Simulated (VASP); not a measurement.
# HfS2 (P-3m1) in VASP: single point with HSE06

Aim: the single point of HfS2 with HSE06.

Program: VASP 6.6.1. These are calculated values, not measurements. Logs are shortened: lines on timing, memory, paths and dates and some standing lists are left out, and cuts for length are marked.

**1. The cell of the first run**

It takes space group P-3m1 (No. 164, trigonal). Conventional cell: a = 3.558 Å, b = 3.558 Å, c = 5.761 Å, α = 90.00°, β = 90.00°, γ = 120.00°. Within 3.3 Å of Hf (site symmetry -3m) lie 6 S at 2.52 Å. Within 3.3 Å of S (site symmetry 3m) lie 3 Hf at 2.52 Å.

**2. Single point, HSE06 (strain -2.0%)**

POSCAR

```
HfS2
1.0
    3.5576900372      0.0000000000      0.0000000000
   -1.7788450186      3.0810499510      0.0000000000
    0.0000000000      0.0000000000      5.7607909907
Hf S
1 2
Direct
    0.0000000000      0.0000000000      0.0000000000
    0.3333333333      0.6666666667      0.2541768758
    0.6666666667      0.3333333333      0.7458231242
```

INCAR.step1

```
SYSTEM = HfS2
PREC = Accurate ; ENCUT = 400
EDIFF = 1E-5 ; ISMEAR = 0
SIGMA = 0.01 ; LREAL = .False.
LASPH = .True. ; NELM = 120
ALGO = Normal ; ISIF = 2
LWAVE = .True. ; GGA = PE
NBANDS = 18 ; GGA_COMPAT = .False.
```

INCAR.step2

```
SYSTEM = HfS2
PREC = Accurate ; ENCUT = 400
EDIFF = 1E-6 ; ISMEAR = 0
SIGMA = 0.01 ; LREAL = .False.
LASPH = .True. ; NELM = 120
ALGO = Normal ; ISIF = 2
LWAVE = .False. ; LCHARG = .True.
GGA = PE ; LHFCALC = .True.
HFSCREEN = 0.2079 ; PRECFOCK = Normal
LELF = .True. ; LVHAR = .True.
ISTART = 1 ; NBANDS = 18
GGA_COMPAT = .False.
```

KPOINTS

```
regular mesh
0
Gamma
  6 6 4
  0 0 0
```

Potentials or basis: VASP PAW PBE potentials, release 64 (Hf_pv, S).

On the command line:

```console
$ cat potpaw_PBE.64/Hf_pv/POTCAR potpaw_PBE.64/S/POTCAR > POTCAR
$ cp INCAR.step1 INCAR
$ mpirun -np 1 vasp_std > vasp.out
$ cp INCAR.step2 INCAR
$ mpirun -np 1 vasp_std > vasp.out
```

OUTCAR:

```text
SYSTEM = HfS2
   PREC = Accurate
   ENCUT = 400
   EDIFF = 1E-6
   ISMEAR = 0
   LREAL = .False.
   LASPH = .True.
   NELM = 120
   ISIF = 2
   GGA = PE
   LHFCALC = .True.
   HFSCREEN = 0.2079
   PRECFOCK = Normal
   ISTART = 1

 ion  position               nearest neighbor table
   1  0.000  0.000  0.000-   2 2.52   3 2.52   2 2.52   3 2.52   3 2.52   2 2.52
   2  0.333  0.667  0.254-   1 2.52   1 2.52   1 2.52
   3  0.667  0.333  0.746-   1 2.52   1 2.52   1 2.52

  LATTYP: Found a hexagonal cell.
 ALAT       =     3.5576900372
 C/A-ratio  =     1.6192503929

  Lattice vectors:

 A1 = (   3.5576900372,   0.0000000000,   0.0000000000)
 A2 = (  -1.7788450186,   3.0810499510,   0.0000000000)
 A3 = (   0.0000000000,   0.0000000000,   5.7607909907)

Analysis of symmetry for initial positions (statically):
=====================================================================
 Subroutine PRICEL returns:
 Original cell was already a primitive cell.

 Routine SETGRP: Setting up the symmetry group for a
 hexagonal supercell.

 Subroutine GETGRP returns: Found 12 space group operations
 (whereof 12 operations were pure point group operations)
 out of a pool of 24 trial point group operations.

The static configuration has the point symmetry D_3d.

Analysis of symmetry for dynamics (positions and initial velocities):
=====================================================================
 Subroutine PRICEL returns:
 Original cell was already a primitive cell.

 Routine SETGRP: Setting up the symmetry group for a
 hexagonal supercell.

 Subroutine GETGRP returns: Found 12 space group operations
 (whereof 12 operations were pure point group operations)
 out of a pool of 24 trial point group operations.

The dynamic configuration has the point symmetry D_3d.

 Subroutine INISYM returns: Found 12 space group operations
 (whereof 12 operations are pure point group operations),
 and found     1 'primitive' translations

----------------------------------------------------------------------------------------

                                     Primitive cell

  volume of cell :      63.1465

  direct lattice vectors                    reciprocal lattice vectors
     3.557690037  0.000000000  0.000000000     0.281081260  0.162282341  0.000000000
    -1.778845019  3.081049951  0.000000000     0.000000000  0.324564683  0.000000000
     0.000000000  0.000000000  5.760790991     0.000000000  0.000000000  0.173587273

  length of vectors
     3.557690037  3.557690037  5.760790991     0.324564683  0.324564683  0.173587273

  position of ions in fractional coordinates (direct lattice)
     0.000000000  0.000000000  0.000000000
     0.333333333  0.666666667  0.254176876
     0.666666667  0.333333333  0.745823124

  ion indices of the primitive-cell ions
   primitive index   ion index
                 1           1
                 2           2
                 3           3

----------------------------------------------------------------------------------------

 KPOINTS: regular mesh

Automatic generation of k-mesh.
 Grid dimensions read from file:
 generate k-points for:    6    6    4

 Generating k-lattice:

  Cartesian coordinates                     Fractional coordinates (reciprocal lattice)
     0.046846877  0.027047057  0.000000000     0.166666667  0.000000000  0.000000000
     0.000000000  0.054094114  0.000000000     0.000000000  0.166666667  0.000000000
     0.000000000  0.000000000  0.043396818     0.000000000  0.000000000  0.250000000

  Length of vectors
     0.054094114  0.054094114  0.043396818

  Shift w.r.t. Gamma in fractional coordinates (k-lattice)
     0.000000000  0.000000000  0.000000000

 Subroutine IBZKPT returns following result:
 ===========================================

 Found     24 irreducible k-points:

 Following reciprocal coordinates:
            Coordinates               Weight
  0.000000  0.000000  0.000000      1.000000
  0.166667  0.000000  0.000000      6.000000
  0.333333  0.000000  0.000000      6.000000
  0.500000  0.000000  0.000000      3.000000
  0.166667  0.166667  0.000000      6.000000
  0.333333  0.166667  0.000000     12.000000
[... 16 lines left out ...]
  0.333333  0.166667  0.500000     12.000000
  0.333333  0.333333  0.500000      2.000000
   k-points           NKPTS =     24   k-points in BZ     NKDIM =    144   number of bands    NBANDS=     18
   number of dos      NEDOS =    301   number of ions     NIONS =      3
   total plane-waves  NPLWV =  23040
   dimension x,y,z NGX =    24 NGY =   24 NGZ =   40
   dimension x,y,z NGXF=    48 NGYF=   48 NGZF=   80
   ions per type =               1   2
   NGX,Y,Z   is equivalent  to a cutoff of  11.21, 11.21, 11.54 a.u.
   NGXF,Y,Z  is equivalent  to a cutoff of  22.43, 22.43, 23.09 a.u.
 SYSTEM =  HfS2
   PREC   = accura    normal or accurate (medium, high low for compatibility)
   ISTART =      1    job   : 0-new  1-cont  2-samecut
   ICHARG =      0    charge: 1-file 2-atom 10-const
   ISPIN  =      1    spin polarized calculation?
   LNONCOLLINEAR =      F non collinear calculations
   LSORBIT =      F    spin-orbit coupling
   LASPH  =      T    aspherical Exc in radial PAW
   ENCUT  =  400.0 eV  29.40 Ry    5.42 a.u.   5.80  5.80  9.39*2*pi/ulx,y,z
   NELM   =    120;   NELMIN=  2; NELMDL=  0     # of ELM steps
   EDIFF  = 0.1E-05   stopping-criterion for ELM
   LREAL  =      F    real-space projection
   EDIFFG = 0.1E-04   stopping-criterion for IOM
   NSW    =      0    number of steps for IOM
   IBRION =     -1    ionic relax: 0-MD 1-quasi-New 2-CG
   NFREE  =      0    steps in history (QN), initial steepest desc. (CG)
   ISIF   =      2    stress and relaxation
   ISYM   =      3    0-nonsym 1-usesym 2-fastsym
   POTIM  = 0.5000    time-step for ionic-motion
   TEBEG  =    0.0;   TEEND  =   0.0 temperature during run
   PSTRESS=    0.0 pullay stress
   NELECT =      22.0000    total number of electrons
   NUPDOWN=      -1.0000    fix difference up-down
   EMIN   =  10.00;   EMAX   =-10.00  energy-range for DOS
   EFERMI =   0.00;   METHOD = LEGACY
   ISMEAR =     0;   SIGMA  =   0.01  broadening in eV -4-tet -1-fermi 0-gaus
   EFERMI_NEDOS =   21; number of points for ismear=-14 and -15
   IALGO  =     38    algorithm
   IMIX   =      1    mixing-type and parameters
     AMIX     =   0.40;   BMIX     =  1.00
     AMIX_MAG =   1.60;   BMIX_MAG =  1.00
  volume/ion in A,a.u.               =      21.05       142.04
  Fermi-wavevector in a.u.,A,eV,Ry     =   1.151948  2.176865 18.054704  1.326983
  Thomas-Fermi vector in A             =   2.288602
   LORBIT       =      0    0 simple, 1 ext, 2 COOP (PROOUT), +10 PAW based schemes
   GGA     = PE    functional components
   LHFCALC =     T    Hartree Fock is set to
   PRECFOCK=normal    Normal, Fast or Accurate (Low or Medium for compatibility)
   ENCUT4O =  -1.0   cutoff for four orbital integrals eV
   NKREDX  =     1    reduce k-point grid by
   NKREDY  =     1    reduce k-point grid by
   NKREDZ  =     1    reduce k-point grid by
   AEXX    =    0.2500 exact exchange contribution
   HFSCREEN=    0.2079 screening length (either q_TF or 0.3 A-1)
   HFSCREENC=   0.2079 screening length for correlation (either q_TF or 0.3 A-1)
   ENCUTFOCK=  -1.0 apply spherical cutoff to Coloumb kernel
   IVDW    =     0    specifies the selected vdW correction
   LEPSILON=     F    determine dielectric tensor
   LRPA    =     F    only Hartree local field effects (RPA)
 non-spin polarized calculation
 Gauss-broadening in eV      SIGMA  =   0.01
  energy-cutoff  :      400.00
  volume of cell :       63.15
 maximum number of plane-waves:      1182
 NGX is ok and might be reduce to    24

 number of electron      22.0000004 magnetization

 Free energy of the ion-electron system (eV)
  ---------------------------------------------------
  ext. energy  EPLUGINS =         0.00000000
  ---------------------------------------------------
  free energy    TOTEN  =       -26.87395118 eV

  energy without entropy =      -26.87395118  energy(sigma->0) =      -26.87395118

 E-fermi :   3.4895     XC(G=0):  -8.2622

 val. band max:        3.4199629123   @ k =   0.0000   0.0000   0.0000
 cond. band min:       4.9678882564   @ k =   0.5000   0.0000   0.5000
 fundamental gap:      1.5479253441
 Fermi energy:         3.4894879085

 k-point     1 :       0.0000    0.0000    0.0000
  band No.  band energies     occupation
      1     -29.4083      2.00000
      2     -29.2556      2.00000
      3     -29.2556      2.00000
      4     -11.4285      2.00000
      5      -9.3646      2.00000
      6      -2.3296      2.00000
[... 10 lines left out ...]
     17      10.0333      0.00000
     18      10.2013      0.00000

 k-point     2 :       0.1667    0.0000    0.0000
  band No.  band energies     occupation
      1     -29.3943      2.00000
      2     -29.3283      2.00000
      3     -29.2719      2.00000
      4     -11.0568      2.00000
      5      -9.4204      2.00000
      6      -1.8596      2.00000
[... 10 lines left out ...]
     17      11.4755      0.00000
     18      12.0321      0.00000

 k-point     3 :       0.3333    0.0000    0.0000
  band No.  band energies     occupation
      1     -29.4708      2.00000
      2     -29.3657      2.00000
      3     -29.3042      2.00000
      4     -10.2295      2.00000
      5      -9.5033      2.00000
      6      -1.3160      2.00000
[... 10 lines left out ...]
     17      11.9925      0.00000
     18      12.4631      0.00000

 k-point     4 :       0.5000    0.0000    0.0000
  band No.  band energies     occupation
      1     -29.5402      2.00000
      2     -29.3515      2.00000
      3     -29.3202      2.00000
      4      -9.8696      2.00000
      5      -9.3941      2.00000
      6      -2.2558      2.00000
[... 10 lines left out ...]
     17      11.1012      0.00000
     18      12.9581      0.00000

 k-point     5 :       0.1667    0.1667    0.0000
  band No.  band energies     occupation
      1     -29.4216      2.00000
      2     -29.3734      2.00000
      3     -29.3100      2.00000
      4     -10.4386      2.00000
      5      -9.4991      2.00000
      6      -1.0502      2.00000
[... 10 lines left out ...]
     17      13.0458      0.00000
     18      13.2694      0.00000

 k-point     6 :       0.3333    0.1667    0.0000
  band No.  band energies     occupation
      1     -29.5036      2.00000
      2     -29.3590      2.00000
      3     -29.3510      2.00000
      4      -9.7765      2.00000
      5      -9.4945      2.00000
      6      -1.6899      2.00000
[... 307 lines left out ...]
 k-point    21 :       0.5000    0.0000    0.5000
  band No.  band energies     occupation
      1     -29.5400      2.00000
      2     -29.3514      2.00000
      3     -29.3204      2.00000
      4     -10.0024      2.00000
      5      -9.2128      2.00000
      6      -2.4023      2.00000
[... 10 lines left out ...]
     17      10.9167      0.00000
     18      12.2795      0.00000

 k-point    22 :       0.1667    0.1667    0.5000
  band No.  band energies     occupation
      1     -29.4216      2.00000
      2     -29.3734      2.00000
      3     -29.3100      2.00000
      4     -10.1185      2.00000
      5      -9.8704      2.00000
      6      -1.1617      2.00000
[... 10 lines left out ...]
     17      12.5818      0.00000
     18      13.1749      0.00000

 k-point    23 :       0.3333    0.1667    0.5000
  band No.  band energies     occupation
      1     -29.5034      2.00000
      2     -29.3591      2.00000
      3     -29.3509      2.00000
      4      -9.8394      2.00000
      5      -9.4159      2.00000
      6      -1.8165      2.00000
[... 10 lines left out ...]
     17      11.9779      0.00000
     18      12.1699      0.00000

 k-point    24 :       0.3333    0.3333    0.5000
  band No.  band energies     occupation
      1     -29.4526      2.00000
      2     -29.4526      2.00000
      3     -29.3452      2.00000
      4      -9.5115      2.00000
      5      -9.5115      2.00000
      6      -0.9890      2.00000
[... 10 lines left out ...]
     17      12.7730      0.00000
     18      13.6948      0.00000

------------------------ aborting loop because EDIFF is reached ----------------------------------------

  FORCE on cell =-STRESS in cart. coord.  units (eV):
  Direction    XX          YY          ZZ          XY          YZ          ZX
  --------------------------------------------------------------------------------------
  -------------------------------------------------------------------------------------
  Total        1.5557358      1.5557358      0.6665798      0.0000000      0.0000000     -0.0000000
  in kB       39.4727563     39.4727563     16.9127318      0.0000000      0.0000000     -0.0000000
  external PRESSURE =      31.9527481 kB  Pullay stress =       0.0000000 kB

 VOLUME and BASIS-vectors are now :
 -----------------------------------------------------------------------------
  energy-cutoff  :      400.00
  volume of cell :       63.15
      direct lattice vectors                 reciprocal lattice vectors
     3.557690037  0.000000000  0.000000000     0.281081260  0.162282341  0.000000000
    -1.778845019  3.081049951  0.000000000     0.000000000  0.324564683  0.000000000
     0.000000000  0.000000000  5.760790991     0.000000000  0.000000000  0.173587273

 POSITION                                       TOTAL-FORCE (eV/Angst)
 -----------------------------------------------------------------------------------
      0.00000      0.00000      0.00000         0.000000      0.000000      0.000000
     -0.00000      2.05403      1.46426         0.000000      0.000000     -0.198983
      1.77885      1.02702      4.29653        -0.000000      0.000000      0.198983
 -----------------------------------------------------------------------------------
    total drift:                               -0.000000      0.000000     -0.000000

  FREE ENERGIE OF THE ION-ELECTRON SYSTEM (eV)
  ---------------------------------------------------
  free  energy   TOTEN  =       -26.8739511759 eV

  energy  without entropy=      -26.8739511759  energy(sigma->0) =      -26.87395118
```

Wall time 78 min (1 thread of Oxide Virtual Turin-like, shared host); peak memory 0.25 GiB.

Results:

```
Free energy            : -26.8740 eV
Pressure               : 3.2 GPa
Largest force          : 0.199 eV/Å
Band gap on the k mesh : 1.55 eV (least direct gap 2.64 eV)
```

Forces in eV/Å, atoms in the order of the input:
```
Hf   0.000  0.000  0.000
S    0.000  0.000 -0.199
S    0.000  0.000  0.199
```

Levels at points of the mesh, in eV from the valence-band top:
| k point | band 9 | band 10 | band 11 | band 12 | band 13 | band 14 |
| --- | --- | --- | --- | --- | --- | --- |
| (0.00, 0.00, 0.00) | -0.10 | -0.10 | 0.00 | 2.81 | 2.81 | 3.33 |
| (0.50, 0.00, 0.00) | -2.87 | -2.53 | -1.60 | 1.73 | 5.29 | 5.43 |
| (0.00, 0.00, 0.50) | -2.39 | -0.30 | -0.30 | 2.74 | 2.74 | 3.76 |
| (0.50, 0.00, 0.50) | -2.90 | -1.22 | -1.09 | 1.55 | 5.25 | 5.48 |

Caveat: the cell differs from its parent crystal (strain -2.0%); the cell stands under pressure; the PAW data sets were made with another functional, which shifts forces and pressure a little; spin-orbit coupling is left out, which moves the levels of the heavy elements. A k mesh can miss the band edges.
